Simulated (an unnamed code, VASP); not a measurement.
RuF2: VASP beside the unnamed code

INCAR

```
SYSTEM = RuF2
ALGO = Normal
DIPOL = 0.5 0.5 0.296
EDIFF = 1E-7
ENCUT = 520
GGA = PE
IDIPOL = 3
ISIF = 2
ISMEAR = -1
LASPH = .TRUE.
LCHARG = .TRUE.
LDIPOL = .TRUE.
LELF = .TRUE.
LREAL = .FALSE.
LVACPOTAV = .TRUE.
LVHAR = .TRUE.
LWAVE = .FALSE.
NBANDS = 21
NELM = 60
PREC = Accurate
SIGMA = 0.02
```

File KPOINTS:

```
k-points
0
G
  12 12 1
  0 0 0
```

The input POSCAR:

```
RuF2
1.0
    2.6376268268      0.0000000000      0.0000000000
   -1.3188134134      2.2842518377      0.0000000000
    0.0000000000      0.0000000000     30.4036028602
Ru F
1 2
Direct
    0.3333333333      0.6666666667      0.2960175491
    0.6666666667      0.3333333333      0.3497626172
    0.6666666667      0.3333333333      0.2422724809
```

Input for the unnamed code:

```yaml
crystal:
  lattice:
    - [2.6376268268, 0.0, 0.0]
    - [-1.3188134134, 2.2842518377, 0.0]
    - [0.0, 0.0, 30.4036028602]
  atoms:
    - { symbol: Ru, position: [0.3333333333, 0.6666666667, 0.2960175491] }
    - { symbol: F, position: [0.6666666667, 0.3333333333, 0.3497626172] }
    - { symbol: F, position: [0.6666666667, 0.3333333333, 0.2422724809] }
  periodic: [true, true, false]
kpoints:
  mp_grid: { grid: [12, 12, 1] }
  band_path:
    path:
      - [0, 0, 0]
      - [0.5, 0, 0]
      - [0.3333333333333, 0.3333333333333, 0]
      - [0, 0, 0]
    npoints: 10
hamiltonian:
  xc: pbe
scf:
  occupations: { method: fermi_dirac, width: 0.02 }
  n_extra_bands: 4
output:
  forces: true
  stress: true
  eigenvalues: true
```

Alike in both runs: task single point; functional PBE; k mesh 12 × 12 × 1; occupations fermi-dirac, width 0.02 eV; no spin polarisation.

|  | VASP | unnamed code |
| --- | --- | --- |
| version | VASP 6.6.1 | unnamed code |
| potentials or method | VASP PAW PBE potentials, release 64 (Ru_pv, F) | plane waves, PAW |
| plane-wave cutoff (eV) | 520 | 420 |
| valence electrons in the cell | 28 | 30 |

The unnamed code gave:

| Quantity | Value |
| --- | --- |
| rms of the force components (eV/Å) | 0.185 |

What did VASP give for the same quantities?

rms of the force components (eV/Å): 0.204.

Atom by atom the forces differ by 0.018 eV/Å (rms over components). VASP's potentials hold 28 valence electrons a cell and the unnamed code's 30, so a difference there can come from the potentials and not from the codes.

How long it took:

|  | VASP | unnamed code |
| --- | --- | --- |
| wall time | not given | 5.2 s |
| run on | 1 core | 2 threads |
| processor | virtual AMD Turin | AMD EPYC 7R13 (Zen 3) |
| launch command | `mpirun -np 1 vasp_std > vasp.out` | `dft run input.yaml --threads 2 --pin off --max-ram 29491MiB --backend cpu --events-out ev --progress --plain --runs-dir out` |

Each time is that of a single run on a host shared with other jobs, which can slow it. A run may also have computed things that aren't shown. The unnamed code was a development build. These times show the scale of the cost.
